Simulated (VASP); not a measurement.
Input of a VASP 6.6.1 run:

File POSCAR:

```
WSe2
1.0
    3.2946729830      0.0000000000      0.0000000000
   -1.6473364915      2.8532705005      0.0000000000
    0.0000000000      0.0000000000     13.0510961528
W Se
2 4
Direct
    0.3333333333      0.6666666667      0.2500000000
    0.6666666667      0.3333333333      0.7500000000
    0.3333333333      0.6666666667      0.6224920012
    0.6666666667      0.3333333333      0.1224920012
    0.3333333333      0.6666666667      0.8775079988
    0.6666666667      0.3333333333      0.3775079988
```

INCAR.step1

```
PREC = Accurate
ENCUT = 520
ISMEAR = 0
SIGMA = 0.02
LREAL = False
LASPH = True
NELM = 100
NBANDS = 35
GGA = PE
ALGO = Normal
EDIFF = 1E-4
LWAVE = True
LCHARG = False
```

The input INCAR.step2:

```
PREC = Accurate
ENCUT = 520
EDIFF = 1E-7
ISMEAR = 0
SIGMA = 0.02
LREAL = False
LASPH = True
NELM = 100
ALGO = Normal
ISIF = 2
LWAVE = False
LCHARG = True
METAGGA = R2SCAN
LMIXTAU = True
LELF = True
LVHAR = True
NBANDS = 35
ISTART = 1
```

KPOINTS

```
regular mesh
0
Gamma
  12 12 2
```

Potentials or basis: VASP PAW PBE potentials, release 64 (W_sv, Se).

Launch:

```console
$ cat potpaw_PBE.64/W_sv/POTCAR potpaw_PBE.64/Se/POTCAR > POTCAR
$ cp INCAR.step1 INCAR
$ mpirun -np 1 vasp_std > vasp.out
$ cp INCAR.step2 INCAR
$ mpirun -np 1 vasp_std > vasp.out
```

(1) What does it give for the band gap on the k mesh?

(2) What does it give for the pressure?

Results:

(1) 1.13 eV (least direct gap 1.62 eV).

(2) 2.3 GPa.

Caveat: the PAW data sets were made with another functional, which shifts forces and pressure a little; spin-orbit coupling is left out, which moves the levels of the heavy elements.

Run time: the r2SCAN single point behind this (6 atoms in its input) took 6 min of wall time on one MPI rank of Intel Xeon 6975P-C (Granite Rapids). The host was shared, so the time is rough.
